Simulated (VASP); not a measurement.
# AcSi (Cmcm) in VASP: notebook

AcSi is run at these levels: PBE; tasks: single point.

Program: VASP 6.6.1. These are calculated values, not measurements. Logs are shortened: lines on timing, memory, paths and dates and some standing lists are left out, and cuts for length are marked.

## 1. The cell of the first run

It takes space group Cmcm (No. 63, orthorhombic). Conventional cell: a = 4.711 Å, b = 11.640 Å, c = 4.068 Å, α = 90.00°, β = 90.00°, γ = 90.00°. Ac (site symmetry m2m) has 7 Si at 3.24 to 3.41 Å and 8 Ac at 3.89 to 4.07 Å within 4.3 Å. Within 3.5 Å of Si (site symmetry m2m) lie 2 Si at 2.53 Å and 7 Ac at 3.24 to 3.41 Å.

## 2. Single point, PBE (27.88 Å³/atom)

File INCAR:

```
ALGO     = Normal         # electronic algorithm
EDIFF    = 1E-6           # SCF threshold, eV
ENCUT    = 500            # plane-wave cutoff, eV
GGA      = PE             # functional
GGA_COMPAT= False        
ISIF     = 2              # what is computed and relaxed
ISMEAR   = 0              # smearing method
LASPH    = True           # aspherical terms in the spheres
LCHARG   = False          # write CHGCAR
LMAXMIX  = 6              # l up to which the mixer works
LREAL    = False          # projectors in reciprocal space
LWAVE    = False          # write WAVECAR
NBANDS   = 23             # bands
NELM     = 200            # most SCF steps
PREC     = Accurate       # precision mode
SIGMA    = 0.05           # smearing width, eV
```

File KPOINTS:

```
k-points
0
Gamma
  8 8 8
```

File POSCAR:

```
AcSi
1.0
    2.3553041584     -5.8200006733      0.0000000000
    2.3553041584      5.8200006733      0.0000000000
    0.0000000000      0.0000000000      4.0682081898
Ac Si
2 2
Direct
    0.8575528186      0.1424471814      0.2500000000
    0.1424471814      0.8575528186      0.7500000000
    0.5644199649      0.4355800351      0.2500000000
    0.4355800351      0.5644199649      0.7500000000
```

Potentials or basis: VASP PAW PBE potentials, release 64 (Ac, Si).

Started as:

```console
cat potpaw_PBE.64/Ac/POTCAR potpaw_PBE.64/Si/POTCAR > POTCAR
mpirun -np 1 vasp_std > vasp.out
```

OUTCAR:

```text
EDIFF = 1E-6
   ENCUT = 500
   GGA = PE
   ISIF = 2
   ISMEAR = 0
   LASPH = True
   LREAL = False
   NELM = 200
   PREC = Accurate

 ion  position               nearest neighbor table
   1  0.858  0.142  0.250-   4 3.24   4 3.24   4 3.24   4 3.24   3 3.37   3 3.37   3 3.41
   2  0.142  0.858  0.750-   3 3.24   3 3.24   3 3.24   3 3.24   4 3.37   4 3.37   4 3.41
   3  0.564  0.436  0.250-   4 2.53   4 2.53   2 3.24   2 3.24   2 3.24   2 3.24   1 3.37   1 3.37
                             1 3.41
   4  0.436  0.564  0.750-   3 2.53   3 2.53   1 3.24   1 3.24   1 3.24   1 3.24   2 3.37   2 3.37
                             2 3.41

  LATTYP: Found a base centered orthorhombic cell.
 ALAT       =     4.7106083168
 B/A-ratio  =     2.4710187228
 C/A-ratio  =     0.8636269280

  Lattice vectors:

 A1 = (   2.3553041584,  -5.8200006733,   0.0000000000)
 A2 = (   2.3553041584,   5.8200006733,   0.0000000000)
 A3 = (   0.0000000000,   0.0000000000,   4.0682081898)

Analysis of symmetry for initial positions (statically):
=====================================================================
 Subroutine PRICEL returns:
 Original cell was already a primitive cell.

 Routine SETGRP: Setting up the symmetry group for a
 base centered orthorhombic supercell.

 Subroutine GETGRP returns: Found  8 space group operations
 (whereof  4 operations were pure point group operations)
 out of a pool of  8 trial point group operations.

The static configuration has the point symmetry C_2h.
 The point group associated with its full space group is D_2h.

Analysis of symmetry for dynamics (positions and initial velocities):
=====================================================================
 Subroutine PRICEL returns:
 Original cell was already a primitive cell.

 Routine SETGRP: Setting up the symmetry group for a
 base centered orthorhombic supercell.

 Subroutine GETGRP returns: Found  8 space group operations
 (whereof  4 operations were pure point group operations)
 out of a pool of  8 trial point group operations.

The dynamic configuration has the point symmetry C_2h.
 The point group associated with its full space group is D_2h.

 Subroutine INISYM returns: Found  8 space group operations
 (whereof  4 operations are pure point group operations),
 and found     1 'primitive' translations

----------------------------------------------------------------------------------------

                                     Primitive cell

  volume of cell :     111.5330

  direct lattice vectors                    reciprocal lattice vectors
     2.355304158 -5.820000673  0.000000000     0.212286807 -0.085910643  0.000000000
     2.355304158  5.820000673  0.000000000     0.212286807  0.085910643  0.000000000
     0.000000000  0.000000000  4.068208190     0.000000000  0.000000000  0.245808462

  length of vectors
     6.278524151  6.278524151  4.068208190     0.229011631  0.229011631  0.245808462

  position of ions in fractional coordinates (direct lattice)
     0.857552819  0.142447181  0.250000000
     0.142447181  0.857552819  0.750000000
     0.564419965  0.435580035  0.250000000
     0.435580035  0.564419965  0.750000000

  ion indices of the primitive-cell ions
   primitive index   ion index
                 1           1
                 2           2
                 3           3
                 4           4

----------------------------------------------------------------------------------------

 KPOINTS: k-points

Automatic generation of k-mesh.
 Grid dimensions read from file:
 generate k-points for:    8    8    8

 Generating k-lattice:

  Cartesian coordinates                     Fractional coordinates (reciprocal lattice)
     0.026535851 -0.010738830  0.000000000     0.125000000  0.000000000  0.000000000
     0.026535851  0.010738830  0.000000000     0.000000000  0.125000000  0.000000000
     0.000000000  0.000000000  0.030726058     0.000000000  0.000000000  0.125000000

  Length of vectors
     0.028626454  0.028626454  0.030726058

  Shift w.r.t. Gamma in fractional coordinates (k-lattice)
     0.000000000  0.000000000  0.000000000

 Subroutine IBZKPT returns following result:
 ===========================================

 Found    105 irreducible k-points:

 Following reciprocal coordinates:
            Coordinates               Weight
  0.000000  0.000000  0.000000      1.000000
  0.125000 -0.000000  0.000000      4.000000
  0.250000 -0.000000  0.000000      4.000000
  0.375000 -0.000000  0.000000      4.000000
  0.500000 -0.000000  0.000000      2.000000
  0.125000  0.125000  0.000000      2.000000
[... 16 lines left out ...]
  0.125000 -0.000000  0.125000      8.000000
  0.250000 -0.000000  0.125000      8.000000
 [... further k-points ...]
   k-points           NKPTS =    105   k-points in BZ     NKDIM =    105   number of bands    NBANDS=     23
   number of dos      NEDOS =    301   number of ions     NIONS =      4
   total plane-waves  NPLWV =  69120
   dimension x,y,z NGX =    48 NGY =   48 NGZ =   30
   dimension x,y,z NGXF=    96 NGYF=   96 NGZF=   60
   ions per type =               2   2
   NGX,Y,Z   is equivalent  to a cutoff of  12.71, 12.71, 12.26 a.u.
   NGXF,Y,Z  is equivalent  to a cutoff of  25.42, 25.42, 24.52 a.u.
 SYSTEM =  unknown system
   PREC   = accura    normal or accurate (medium, high low for compatibility)
   ISTART =      0    job   : 0-new  1-cont  2-samecut
   ICHARG =      2    charge: 1-file 2-atom 10-const
   ISPIN  =      1    spin polarized calculation?
   LNONCOLLINEAR =      F non collinear calculations
   LSORBIT =      F    spin-orbit coupling
   LASPH  =      T    aspherical Exc in radial PAW
   ENCUT  =  500.0 eV  36.75 Ry    6.06 a.u.  11.45 11.45  7.42*2*pi/ulx,y,z
   NELM   =    200;   NELMIN=  2; NELMDL= -5     # of ELM steps
   EDIFF  = 0.1E-05   stopping-criterion for ELM
   LREAL  =      F    real-space projection
   EDIFFG = 0.1E-04   stopping-criterion for IOM
   NSW    =      0    number of steps for IOM
   IBRION =     -1    ionic relax: 0-MD 1-quasi-New 2-CG
   NFREE  =      0    steps in history (QN), initial steepest desc. (CG)
   ISIF   =      2    stress and relaxation
   ISYM   =      2    0-nonsym 1-usesym 2-fastsym
   POTIM  = 0.5000    time-step for ionic-motion
   TEBEG  =    0.0;   TEEND  =   0.0 temperature during run
   PSTRESS=    0.0 pullay stress
   NELECT =      30.0000    total number of electrons
   NUPDOWN=      -1.0000    fix difference up-down
   EMIN   =  10.00;   EMAX   =-10.00  energy-range for DOS
[... 5 lines left out ...]
     AMIX     =   0.40;   BMIX     =  1.00
     AMIX_MAG =   1.60;   BMIX_MAG =  1.00
  volume/ion in A,a.u.               =      27.88       188.17
  Fermi-wavevector in a.u.,A,eV,Ry     =   1.056771  1.997007 15.194507  1.116765
  Thomas-Fermi vector in A             =   2.192019
   LORBIT       =      0    0 simple, 1 ext, 2 COOP (PROOUT), +10 PAW based schemes
   GGA     = PE    functional components
   LHFCALC =     F    Hartree Fock is set to
   AEXX    =    0.0000 exact exchange contribution
   IVDW    =     0    specifies the selected vdW correction
   LEPSILON=     F    determine dielectric tensor
   LRPA    =     F    only Hartree local field effects (RPA)
 non-spin polarized calculation
 Gauss-broadening in eV      SIGMA  =   0.05
  energy-cutoff  :      500.00
  volume of cell :      111.53
 maximum number of plane-waves:      2862
 NGX is ok and might be reduce to    48
   NGX = 23   NGY = 23   NGZ = 15

 number of electron      30.0000001 magnetization

 Free energy of the ion-electron system (eV)
  ---------------------------------------------------
  ext. energy  EPLUGINS =         0.00000000
  ---------------------------------------------------
  free energy    TOTEN  =       -21.26030956 eV

  energy without entropy =      -21.25602909  energy(sigma->0) =      -21.25816933

 E-fermi :   7.4471     XC(G=0): -10.1191

 val. band max:        7.4412243010   @ k =  -0.1250   0.1250   0.1250
 cond. band min:       7.4541309718   @ k =  -0.3750   0.3750   0.1250
 fundamental gap:      0.0129066708
 Fermi energy:         7.4470850088

 k-point     1 :       0.0000    0.0000    0.0000
  band No.  band energies     occupation
      1     -27.6983      2.00000
      2     -27.5908      2.00000
      3      -8.1553      2.00000
      4      -7.6291      2.00000
      5      -7.4050      2.00000
      6      -7.3947      2.00000
[... 15 lines left out ...]
     22      10.3151      0.00000
     23      10.3938      0.00000

 k-point     2 :       0.1250   -0.0000    0.0000
  band No.  band energies     occupation
      1     -27.6943      2.00000
      2     -27.5936      2.00000
      3      -8.1348      2.00000
      4      -7.6895      2.00000
      5      -7.4563      2.00000
      6      -7.3878      2.00000
[... 15 lines left out ...]
     22      10.5586      0.00000
     23      10.5894      0.00000

 k-point     3 :       0.2500   -0.0000    0.0000
  band No.  band energies     occupation
      1     -27.6836      2.00000
      2     -27.6016      2.00000
      3      -8.1031      2.00000
      4      -7.8526      2.00000
      5      -7.5293      2.00000
      6      -7.3416      2.00000
[... 15 lines left out ...]
     22      11.0159      0.00000
     23      11.4105      0.00000

 k-point     4 :       0.3750   -0.0000    0.0000
  band No.  band energies     occupation
      1     -27.6699      2.00000
      2     -27.6124      2.00000
      3      -8.1036      2.00000
      4      -8.0258      2.00000
      5      -7.5007      2.00000
      6      -7.2832      2.00000
[... 15 lines left out ...]
     22      10.7827      0.00000
     23      10.9787      0.00000

 k-point     5 :       0.5000   -0.0000    0.0000
  band No.  band energies     occupation
      1     -27.6624      2.00000
      2     -27.6187      2.00000
      3      -8.1085      2.00000
      4      -8.1007      2.00000
      5      -7.4578      2.00000
      6      -7.2507      2.00000
[... 15 lines left out ...]
     22      10.3586      0.00000
     23      10.4480      0.00000

 k-point     6 :       0.1250    0.1250    0.0000
  band No.  band energies     occupation
      1     -27.6869      2.00000
      2     -27.5981      2.00000
      3      -8.1252      2.00000
      4      -7.7717      2.00000
      5      -7.6174      2.00000
      6      -7.3549      2.00000
[... 15 lines left out ...]
     22      10.8826      0.00000
     23      11.5050      0.00000

 k-point     7 :       0.2500    0.1250    0.0000
  band No.  band energies     occupation
      1     -27.6745      2.00000
      2     -27.6077      2.00000
      3      -8.1623      2.00000
      4      -7.8843      2.00000
      5      -7.6369      2.00000
      6      -7.3016      2.00000
[... 353 lines left out ...]
     22      10.5872      0.00000
     23      10.6414      0.00000

 k-point    21 :       0.5000    0.5000    0.0000
  band No.  band energies     occupation
      1     -27.6544      2.00000
      2     -27.6353      2.00000
      3      -7.8441      2.00000
      4      -7.7763      2.00000
      5      -7.5211      2.00000
      6      -7.2315      2.00000
[... 15 lines left out ...]
     22      10.3127      0.00000
     23      11.1123      0.00000

 k-point    22 :       0.0000    0.0000    0.1250
  band No.  band energies     occupation
      1     -27.6906      2.00000
      2     -27.5911      2.00000
      3      -8.1067      2.00000
      4      -7.6064      2.00000
      5      -7.4989      2.00000
      6      -7.3887      2.00000
[... 15 lines left out ...]
     22      10.6736      0.00000
     23      11.0295      0.00000

 k-point    23 :       0.1250   -0.0000    0.1250
  band No.  band energies     occupation
      1     -27.6868      2.00000
      2     -27.5937      2.00000
      3      -8.0894      2.00000
      4      -7.6696      2.00000
      5      -7.4788      2.00000
      6      -7.4531      2.00000
[... 15 lines left out ...]
     22      10.6018      0.00000
     23      10.9264      0.00000

 k-point    24 :       0.2500   -0.0000    0.1250
  band No.  band energies     occupation
      1     -27.6768      2.00000
      2     -27.6009      2.00000
      3      -8.0617      2.00000
      4      -7.8323      2.00000
      5      -7.5493      2.00000
      6      -7.4105      2.00000
[... 15 lines left out ...]
     22      10.7404      0.00000
     23      11.0146      0.00000

 [... further k-points ...]

------------------------ aborting loop because EDIFF is reached ----------------------------------------

  FORCE on cell =-STRESS in cart. coord.  units (eV):
  Direction    XX          YY          ZZ          XY          YZ          ZX
  --------------------------------------------------------------------------------------
  -------------------------------------------------------------------------------------
  Total        0.8490690      0.8250952      0.8505308      0.0000000      0.0000000      0.0000000
  in kB       12.1969260     11.8525401     12.2179249      0.0000000      0.0000000      0.0000000
  external PRESSURE =      12.0891303 kB  Pullay stress =       0.0000000 kB

 VOLUME and BASIS-vectors are now :
 -----------------------------------------------------------------------------
  energy-cutoff  :      500.00
  volume of cell :      111.53
      direct lattice vectors                 reciprocal lattice vectors
     2.355304158 -5.820000673  0.000000000     0.212286807 -0.085910643  0.000000000
     2.355304158  5.820000673  0.000000000     0.212286807  0.085910643  0.000000000
     0.000000000  0.000000000  4.068208190     0.000000000  0.000000000  0.245808462

 POSITION                                       TOTAL-FORCE (eV/Angst)
 -----------------------------------------------------------------------------------
      2.35530     -4.16192      1.01705         0.000000      0.000104      0.000000
      2.35530      4.16192      3.05116         0.000000     -0.000104     -0.000000
      2.35530     -0.74985      1.01705         0.000000     -0.004599     -0.000000
      2.35530      0.74985      3.05116         0.000000      0.004599     -0.000000
 -----------------------------------------------------------------------------------
    total drift:                                0.000000      0.000000      0.000000

  FREE ENERGIE OF THE ION-ELECTRON SYSTEM (eV)
  ---------------------------------------------------
  free  energy   TOTEN  =       -21.2603095573 eV

  energy  without entropy=      -21.2560290930  energy(sigma->0) =      -21.25816933
```

It took 10 min on 1 thread of Intel Xeon 8259CL, shared host; peak memory 0.43 GiB.

What came out:

```yaml
Free_energy: -21.2603 eV
Pressure: 1.2 GPa
Largest_force: 0.005 eV/Å
Band_gap_on_the_k_mesh: zero (bands 15 and 16 overlap by 1.34 eV)
```

Forces on the atoms (eV/Å):
```
Ac   0.000  0.000  0.000
Ac   0.000  0.000  0.000
Si   0.000 -0.005  0.000
Si   0.000  0.005  0.000
```

Caveat: spin-orbit coupling is left out, which moves the levels of the heavy elements.

## 3. Single point, PBE (28.45 Å³/atom)

This run uses another cell than the first one, of 28.45 Å³/atom.

File INCAR:

```
SYSTEM = AcSi
PREC = Accurate ; ENCUT = 500
EDIFF = 1E-6 ; ISMEAR = 0
SIGMA = 0.05 ; LREAL = .False.
LASPH = .True. ; NELM = 200
ALGO = Normal ; ISIF = 2
LWAVE = .False. ; LCHARG = .True.
GGA = PE ; LELF = .True.
LVHAR = .True. ; NBANDS = 23
GGA_COMPAT = .False. ; LMAXMIX = 6
```

File KPOINTS:

```
Automatic mesh
0
Gamma
  8 8 8
  0 0 0
```

File POSCAR:

```
AcSi
1.0
    2.3688841087     -5.8630514278      0.0000000000
    2.3688841087      5.8630514278      0.0000000000
    0.0000000000      0.0000000000      4.0971287311
Ac Si
2 2
Direct
    0.8583173106      0.1416826894      0.2500000000
    0.1416826894      0.8583173106      0.7500000000
    0.5643013471      0.4356986529      0.2500000000
    0.4356986529      0.5643013471      0.7500000000
```

Potentials or basis: VASP PAW PBE potentials, release 64 (Ac, Si).

Started as:

```console
cat potpaw_PBE.64/Ac/POTCAR potpaw_PBE.64/Si/POTCAR > POTCAR
mpirun -np 1 vasp_std > vasp.out
```

Run time: 11 min. Hardware: 1 thread of Intel Xeon 8259CL, shared host; peak memory 0.44 GiB.

It converged, with:

| Property | Result |
| --- | --- |
| Free energy | -21.2688 eV |
| Pressure | 0.0 GPa |
| Largest force | 0.009 eV/Å |
| Band gap on the k mesh | zero (bands 15 and 16 overlap by 1.29 eV) |

Forces in eV/Å, atoms in the order of the input:
```
Ac   0.000  0.009  0.000
Ac   0.000 -0.009  0.000
Si   0.000 -0.007  0.000
Si   0.000  0.007  0.000
```

Levels at points of the mesh, in eV from the Fermi level:
```csv
k point,band 11,band 12,band 13,band 14,band 15,band 16,band 17,band 18,band 19,band 20
"(0.00, 0.00, 0.00)",-2.45,-2.31,-2.03,-1.51,0.60,0.69,1.48,1.73,2.03,2.52
"(0.50, 0.00, 0.00)",-3.68,-2.63,-2.42,-1.63,0.46,0.52,0.76,1.85,2.00,2.26
"(0.50, 0.50, 0.00)",-2.25,-2.19,-2.17,-1.24,-1.19,0.77,1.25,1.55,2.03,2.28
"(0.00, 0.00, 0.50)",-2.89,-2.89,-2.37,-2.37,-0.51,-0.51,2.24,2.24,3.03,3.03
"(0.50, 0.00, 0.50)",-2.90,-2.90,-1.68,-1.68,0.34,0.34,2.46,2.46,3.20,3.20
"(0.50, 0.50, 0.50)",-3.23,-3.23,-1.92,-1.92,-0.17,-0.17,0.72,0.72,0.99,0.99
```

Caveat: spin-orbit coupling is left out, which moves the levels of the heavy elements.

The gap in the log of VASP goes by the Fermi energy; the results here count the filled bands.